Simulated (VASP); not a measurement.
# CuMoF6 (P1) in VASP: single point with LDA

Aim: the single point of CuMoF6 with LDA.

All numbers are computed with VASP 6.6.1; they aren't measurements. Logs are shortened: lines on timing, memory, paths and dates and some standing lists are left out, and cuts for length are marked.

**1. The cell of the first run**

The typed cell holds 32 atoms: a = 6.986 Å, b = 7.369 Å, c = 6.963 Å, α = 77.71°, β = 85.64°, γ = 83.53°.

**2. Single point, LDA**

INCAR

```
SYSTEM = CuMoF6
PREC = Accurate ; ENCUT = 520
EDIFF = 1E-6 ; ISMEAR = -1
SIGMA = 0.05 ; LREAL = Auto
LASPH = .TRUE. ; NELM = 120
ALGO = Normal ; ISIF = 2
LWAVE = .FALSE. ; LCHARG = .FALSE.
NBANDS = 156 ; GGA_COMPAT = .FALSE.
```

KPOINTS

```
regular mesh
0
G
  1 1 1
  0 0 0
```

POSCAR

```
CuMoF6
1.0
   -4.6399870862     -2.8081839660      4.4034970399
    4.9097874566     -2.5297274221      4.8780655795
    0.3760506459      5.2355698301      4.5756560770
Cu Mo F
4 4 24
Direct
    0.0421117039      0.0078386008     -0.1002208130
    0.5701320068      0.7420819559     -0.0663727880
    0.6840203285      0.0176110973      0.4974828489
    0.0525114523      0.4911136108      0.4427302972
    0.5230624829      0.6235831559      0.4029840410
    0.1156390761      0.0602062746      0.4033068666
    0.1111240489      0.5150933308     -0.1265378030
    0.5190969503      0.1142348556     -0.0110775374
    0.4697194899      0.6960214101      0.6400073528
    0.6403786176      0.5971486542      0.1658700619
    0.2886756277      0.5950521395      0.2927043347
    0.7397143077      0.4835727239      0.5180832510
    0.6456047478      0.8190121705      0.3175689566
    0.4786195163      0.3490296772      0.4486811700
    1.1680123627      0.1675564372      0.6100130085
   -0.0238571760      0.9816600021      0.2065175181
    0.9120934114      0.2599254876      0.4170256148
    0.3555908552      0.9828103045      0.4960695398
    0.2819904547      0.2436204854      0.2342962725
    0.8952718971      0.9110936374      0.5775124473
    1.0025290833      0.5204628447      0.1347160387
    0.1925841598      0.5713778007      0.6170563941
    0.8902817157      0.6587347465      0.7885854502
    0.3548819260      0.5272847369     -0.0404425143
    0.1463144062      0.7756772116      0.8368200262
    0.9435014665      0.3425867428     -0.0784295207
    0.6470625878      0.1728190303      0.2006573989
    0.5127974429      1.0880120605      0.7314587765
    0.2330324125      0.2406135242      0.9094682469
    0.7764740733      1.0198723597     -0.0774545838
    0.5566101138      0.3772330380      0.8667175694
    0.3204655886      0.9395176759      0.1128148367
```

Potentials or basis: VASP PAW LDA potentials, release 64 (Cu, Mo_sv, F).

Command:

```console
$ cat potpaw_LDA.64/Cu/POTCAR potpaw_LDA.64/Mo_sv/POTCAR potpaw_LDA.64/F/POTCAR > POTCAR
$ mpirun -np 1 vasp_gam > vasp.out
```

OUTCAR:

```text
SYSTEM = CuMoF6
   PREC = Accurate
   ENCUT = 520
   EDIFF = 1E-6
   ISMEAR = -1
   LREAL = Auto
   LASPH = .TRUE.
   NELM = 120
   ISIF = 2

 ion  position               nearest neighbor table
   1  0.042  0.008  0.900-  30 1.84  25 1.91  16 2.12  15 2.28  29 2.30
   2  0.570  0.742  0.934-  10 1.81  24 2.27   9 2.31   8 2.83
   3  0.684  0.018  0.497-  20 1.67  28 2.07  27 2.16  13 2.17  18 2.34   6 3.07
   4  0.053  0.491  0.443-  22 1.84  11 2.02  17 2.10  21 2.16  12 2.21   7 3.10
   5  0.523  0.624  0.403-  13 1.73  10 1.83   9 1.84  12 1.87  11 1.91  14 2.04  22 2.67
   6  0.116  0.060  0.403-  18 1.83  15 1.86  17 1.94  16 1.96  19 2.01  20 2.14  32 2.64   3 3.07

   7  0.111  0.515  0.873-  26 1.79  22 1.81  23 1.83  24 1.87  21 1.92  25 1.92  29 2.08   4 3.10

   8  0.519  0.114  0.989-  28 1.85  30 1.91  27 1.93  31 1.98  32 2.02  29 2.17  19 2.55   2 2.83

   9  0.470  0.696  0.640-   5 1.84   2 2.31
  10  0.640  0.597  0.166-   2 1.81   5 1.83
  11  0.289  0.595  0.293-   5 1.91   4 2.02
  12  0.740  0.484  0.518-   5 1.87   4 2.21
  13  0.646  0.819  0.318-   5 1.73   3 2.17
  14  0.479  0.349  0.449-   5 2.04
  15  0.168  0.168  0.610-   6 1.86   1 2.28
  16  0.976  0.982  0.207-   6 1.96   1 2.12
  17  0.912  0.260  0.417-   6 1.94   4 2.10
  18  0.356  0.983  0.496-   6 1.83   3 2.34
  19  0.282  0.244  0.234-   6 2.01   8 2.55
  20  0.895  0.911  0.578-   3 1.67   6 2.14
  21  0.003  0.520  0.135-   7 1.92   4 2.16
  22  0.193  0.571  0.617-   7 1.81   4 1.84   5 2.67
  23  0.890  0.659  0.789-   7 1.83
  24  0.355  0.527  0.960-  31 1.86   7 1.87   2 2.27
  25  0.146  0.776  0.837-   1 1.91   7 1.92
  26  0.944  0.343  0.922-   7 1.79
  27  0.647  0.173  0.201-   8 1.93   3 2.16
  28  0.513  0.088  0.731-   8 1.85   3 2.07
  29  0.233  0.241  0.909-   7 2.08   8 2.17   1 2.30
  30  0.776  0.020  0.923-   1 1.84   8 1.91
  31  0.557  0.377  0.867-  24 1.86   8 1.98
  32  0.320  0.940  0.113-   8 2.02   6 2.64

  LATTYP: Found a triclinic cell.
 ALAT       =    10.2322307830
 B/A-ratio  =     0.6827583316
 C/A-ratio  =     1.3978164676
 COS(alpha) =     0.0160127343
 COS(beta)  =     0.5989528762
 COS(gamma) =     0.7345403344

  Lattice vectors:

 A1 = (   4.2639364403,  -2.4273858641,  -8.9791531169)
 A2 = (   4.6399870862,   2.8081839660,  -4.4034970399)
 A3 = (   4.1576861648, -13.0008670823,  -4.2732465745)

Analysis of symmetry for initial positions (statically):
=====================================================================
 Subroutine PRICEL returns:
 Original cell was already a primitive cell.

 Routine SETGRP: Setting up the symmetry group for a
 triclinic supercell.

 Subroutine GETGRP returns: Found  1 space group operations
 (whereof  1 operations were pure point group operations)
 out of a pool of  2 trial point group operations.

The static configuration has the point symmetry C_1 .

Analysis of symmetry for dynamics (positions and initial velocities):
=====================================================================
 Subroutine PRICEL returns:
 Original cell was already a primitive cell.

 Routine SETGRP: Setting up the symmetry group for a
 triclinic supercell.

 Subroutine GETGRP returns: Found  1 space group operations
 (whereof  1 operations were pure point group operations)
 out of a pool of  2 trial point group operations.

The dynamic configuration has the point symmetry C_1 .

 Subroutine INISYM returns: Found  1 space group operations
 (whereof  1 operations are pure point group operations),
 and found     1 'primitive' translations

----------------------------------------------------------------------------------------

                                     Primitive cell

  volume of cell :     347.5306

  direct lattice vectors                    reciprocal lattice vectors
    -4.639987086 -2.808183966  4.403497040    -0.106795252 -0.059364846  0.076703583
     4.909787457 -2.529727422  4.878065580     0.103312061 -0.065855854  0.066863057
     0.376050646  5.235569830  4.575656077    -0.007362973  0.127339574  0.073448182

  length of vectors
     6.986140818  7.368925125  6.963421147     0.144266595  0.139574510  0.147187689

  position of ions in fractional coordinates (direct lattice)
     0.042111704  0.007838601  0.899779187
     0.570132007  0.742081956  0.933627212
     0.684020328  0.017611097  0.497482849
     0.052511452  0.491113611  0.442730297
     0.523062483  0.623583156  0.402984041
     0.115639076  0.060206275  0.403306867
[... 24 lines left out ...]
     0.556610114  0.377233038  0.866717569
     0.320465589  0.939517676  0.112814837

  ion indices of the primitive-cell ions
   primitive index   ion index
                 1           1
                 2           2
                 3           3
                 4           4
                 5           5
                 6           6
[... 24 lines left out ...]
                31          31
                32          32

----------------------------------------------------------------------------------------

 KPOINTS: regular mesh

Automatic generation of k-mesh.
 Grid dimensions read from file:
 generate k-points for:    1    1    1

 Generating k-lattice:

  Cartesian coordinates                     Fractional coordinates (reciprocal lattice)
    -0.106795252 -0.059364846  0.076703583     1.000000000  0.000000000  0.000000000
     0.103312061 -0.065855854  0.066863057     0.000000000  1.000000000  0.000000000
    -0.007362973  0.127339574  0.073448182     0.000000000 -0.000000000  1.000000000

  Length of vectors
     0.144266595  0.139574510  0.147187689

  Shift w.r.t. Gamma in fractional coordinates (k-lattice)
     0.000000000  0.000000000  0.000000000

 Subroutine IBZKPT returns following result:
 ===========================================

 Found      1 irreducible k-points:

 Following reciprocal coordinates:
            Coordinates               Weight
  0.000000  0.000000  0.000000      1.000000
   k-points           NKPTS =      1   k-points in BZ     NKDIM =      1   number of bands    NBANDS=    156
   number of dos      NEDOS =    301   number of ions     NIONS =     32
   total plane-waves  NPLWV = 163296
   dimension x,y,z NGX =    54 NGY =   56 NGZ =   54
   dimension x,y,z NGXF=   108 NGYF=  112 NGZF=  108
   ions per type =               4   4  24
   NGX,Y,Z   is equivalent  to a cutoff of  12.85, 12.63, 12.89 a.u.
   NGXF,Y,Z  is equivalent  to a cutoff of  25.70, 25.27, 25.78 a.u.
 SYSTEM =  CuMoF6
   PREC   = accura    normal or accurate (medium, high low for compatibility)
   ISTART =      0    job   : 0-new  1-cont  2-samecut
   ICHARG =      2    charge: 1-file 2-atom 10-const
   ISPIN  =      1    spin polarized calculation?
   LNONCOLLINEAR =      F non collinear calculations
   LSORBIT =      F    spin-orbit coupling
   LASPH  =      T    aspherical Exc in radial PAW
   ENCUT  =  520.0 eV  38.22 Ry    6.18 a.u.  12.99 13.70 12.95*2*pi/ulx,y,z
   NELM   =    120;   NELMIN=  2; NELMDL= -5     # of ELM steps
   EDIFF  = 0.1E-05   stopping-criterion for ELM
   LREAL  =      T    real-space projection
   EDIFFG = 0.1E-04   stopping-criterion for IOM
   NSW    =      0    number of steps for IOM
[... 5 lines left out ...]
   TEBEG  =    0.0;   TEEND  =   0.0 temperature during run
   PSTRESS=    0.0 pullay stress
   NELECT =     268.0000    total number of electrons
   NUPDOWN=      -1.0000    fix difference up-down
   EMIN   =  10.00;   EMAX   =-10.00  energy-range for DOS
   EFERMI =   0.00;   METHOD = LEGACY
   ISMEAR =    -1;   SIGMA  =   0.05  broadening in eV -4-tet -1-fermi 0-gaus
   EFERMI_NEDOS =   21; number of points for ismear=-14 and -15
   IALGO  =     38    algorithm
   IMIX   =      4    mixing-type and parameters
     AMIX     =   0.40;   BMIX     =  1.00
     AMIX_MAG =   1.60;   BMIX_MAG =  1.00
  volume/ion in A,a.u.               =      10.86        73.29
  Fermi-wavevector in a.u.,A,eV,Ry     =   1.501258  2.836967 30.664491  2.253776
  Thomas-Fermi vector in A             =   2.612652
   LORBIT       =      0    0 simple, 1 ext, 2 COOP (PROOUT), +10 PAW based schemes
   GGA     = CA    functional components
   LHFCALC =     F    Hartree Fock is set to
   AEXX    =    0.0000 exact exchange contribution
   IVDW    =     0    specifies the selected vdW correction
   LEPSILON=     F    determine dielectric tensor
   LRPA    =     F    only Hartree local field effects (RPA)
 non-spin polarized calculation
  energy-cutoff  :      520.00
  volume of cell :      347.53
 maximum number of plane-waves:      4665
 NGX is ok and might be reduce to    50

 number of electron     268.0000022 magnetization

 Free energy of the ion-electron system (eV)
  ---------------------------------------------------
  ext. energy  EPLUGINS =         0.00000000
  ---------------------------------------------------
  free energy    TOTEN  =      -179.09533913 eV

  energy without entropy =     -178.86147188  energy(sigma->0) =     -178.97840550

 E-fermi :   4.0388     XC(G=0): -11.4217

 val. band max:        4.0112593891   @ k =   0.0000   0.0000   0.0000
 cond. band min:       4.0585539854   @ k =   0.0000   0.0000   0.0000
 fundamental gap:      0.0472945963
 Fermi energy:         4.0387779976

 k-point     1 :       0.0000    0.0000    0.0000
  band No.  band energies     occupation
      1     -59.7505      2.00000
      2     -59.6440      2.00000
      3     -59.2428      2.00000
      4     -59.0270      2.00000
      5     -34.6132      2.00000
      6     -34.5633      2.00000
[... 138 lines left out ...]
    145       6.0412      0.00000
    146       6.4376      0.00000
 [bands above 146 left out]

------------------------ aborting loop because EDIFF is reached ----------------------------------------

  FORCE on cell =-STRESS in cart. coord.  units (eV):
  Direction    XX          YY          ZZ          XY          YZ          ZX
  --------------------------------------------------------------------------------------
  -------------------------------------------------------------------------------------
  Total       28.7712291     18.0709712     17.9340373      4.3352952     10.9814610     -3.0774584
  in kB      132.6404463     83.3103681     82.6790789     19.9864764     50.6264741    -14.1876267
  external PRESSURE =      99.5432978 kB  Pullay stress =       0.0000000 kB

 VOLUME and BASIS-vectors are now :
 -----------------------------------------------------------------------------
  energy-cutoff  :      520.00
  volume of cell :      347.53
      direct lattice vectors                 reciprocal lattice vectors
    -4.639987086 -2.808183966  4.403497040    -0.106795252 -0.059364846  0.076703583
     4.909787457 -2.529727422  4.878065580     0.103312061 -0.065855854  0.066863057
     0.376050646  5.235569830  4.575656077    -0.007362973  0.127339574  0.073448182

 POSITION                                       TOTAL-FORCE (eV/Angst)
 -----------------------------------------------------------------------------------
      0.18145      4.57277      4.34076         0.103074     -0.591318      1.202272
      1.34915      1.40977     10.40246         0.015415     -1.295449     -1.334671
     -2.90030      0.63920      5.37430         4.838510     -0.429395     -2.031332
      2.33410      0.92810      4.65270         0.238719     -0.251327     -2.057913
      0.78620     -0.93650      7.18910        -3.167600      6.893450     -6.116055
     -0.08930      1.63450      2.64830         1.569541     -1.904655     -1.206927
[... 24 lines left out ...]
     -0.40460      2.02040      8.25700        -4.885271      0.033789     -1.266703
      3.16830     -2.68600      6.51040        -0.952010     -0.527607      0.810727
 -----------------------------------------------------------------------------------
    total drift:                               -0.001137     -0.007914      0.003245

  FREE ENERGIE OF THE ION-ELECTRON SYSTEM (eV)
  ---------------------------------------------------
  free  energy   TOTEN  =      -179.0953391261 eV

  energy  without entropy=     -178.8614718775  energy(sigma->0) =     -178.97840550
```

Run time: 4.6 min. Hardware: 1 thread of Intel Xeon (Emerald Rapids), shared host; peak memory 0.31 GiB.

What came out:

| Property | Result |
| --- | --- |
| Free energy | -179.0953 eV |
| Pressure | 10.0 GPa |
| Largest force | 9.745 eV/Å |

Forces in eV/Å, atoms in the order of the input:
```
Cu   0.103 -0.591  1.202
Cu   0.015 -1.295 -1.335
Cu   4.839 -0.429 -2.031
Cu   0.239 -0.251 -2.058
Mo  -3.168  6.893 -6.116
Mo   1.570 -1.905 -1.207
Mo  -0.177  3.530  2.977
Mo   3.813  0.339  1.926
F    0.084  0.352  1.794
F   -1.794 -1.540 -1.583
F    1.019 -0.828  1.027
F    0.524 -0.679  1.738
F    1.779 -3.116  3.984
F    0.778 -0.600  1.705
F    2.099  2.156  1.050
F   -0.535  0.173  1.261
F   -1.242 -0.462 -0.642
F   -2.733 -0.804 -1.066
F   -0.135  1.169 -1.424
F   -3.463 -2.123  2.943
F    0.187 -0.141  1.026
F   -0.720 -2.148 -0.954
F    1.351  1.358 -1.670
F    3.280  1.690  0.534
F    0.145 -0.704  1.712
F    0.403  1.363 -2.779
F   -0.361  0.031 -0.967
F   -0.350 -0.439 -1.230
F   -1.864 -1.040  0.934
F    0.150  0.534 -0.296
F   -4.885  0.034 -1.267
F   -0.952 -0.528  0.811
```

Caveat: the k points lie up to 0.92 Å⁻¹ apart, too coarse for converged energies, forces and pressures; the atoms stand as in a frame of molecular dynamics; forces of over 1 eV/Å act on the atoms, so gaps and moduli don't describe the material at rest.
